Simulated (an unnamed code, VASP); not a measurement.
**Two plane-wave programs on TiNi**

```
Ni Ti
1.0
     3.82195    0.00000    0.00000
     0.00000    3.82195    0.00000
     0.00000    0.00000    3.63625
Ni Ti
2 2
Direct
  0.00000 0.00000 0.00000
  0.50000 0.50000 0.00000
  0.50000 0.00000 0.51920
  0.00000 0.50000 0.48080
```

Alike in both runs: task single point; functional PBEsol; k mesh 7 × 7 × 7; occupations fermi-dirac, width 0.05 eV; collinear spin.

```csv
,VASP,unnamed code
version,VASP 6.6.1,unnamed code
potentials or method,"VASP PAW PBE potentials, release 64 (Ni, Ti_sv)",unnamed-code PAW
plane-wave cutoff (eV),520,420
valence electrons in the cell,44,60
```

The unnamed code gave:

- gap on the k mesh at the Fermi level (eV): none
- pressure (GPa): -5.1
- traceless stress, the component that is largest in VASP (GPa): -2.57
- rms of the force components (eV/Å): 0.041
- net moment per atom (μB): 0.00

Which values does VASP return?

gap on the k mesh at the Fermi level (eV): none; pressure (GPa): -5.3; traceless stress, the component that is largest in VASP (GPa): -2.69; rms of the force components (eV/Å): 0.039; net moment per atom (μB): 0.00.

VASP's potentials were made for PBE, not for PBEsol. Atom by atom the forces differ by 0.002 eV/Å (rms over components). A gap of «none» marks a metal or a gap that the smearing closes. VASP's potentials hold 44 valence electrons a cell and the unnamed code's 60, so a difference there can come from the potentials and not from the codes.

Run times:

|  | VASP | unnamed code |
| --- | --- | --- |
| wall time | not given | 21 s |
| run on | 1 core | 1 thread |
| processor | Intel Xeon 6975P-C (Granite Rapids) | Intel Xeon at 2.3 GHz |
| launch command | `mpirun -np 1 vasp_std > vasp.out` | `dft run input.yaml --threads 1 --pin off --max-ram 3584MiB --backend cpu --events-out ev --progress --plain --runs-dir out` |

Each run was timed once on a shared host, so it is rough. A time includes anything else that the run computed. The unnamed code was a development build. These times show the scale of the cost.
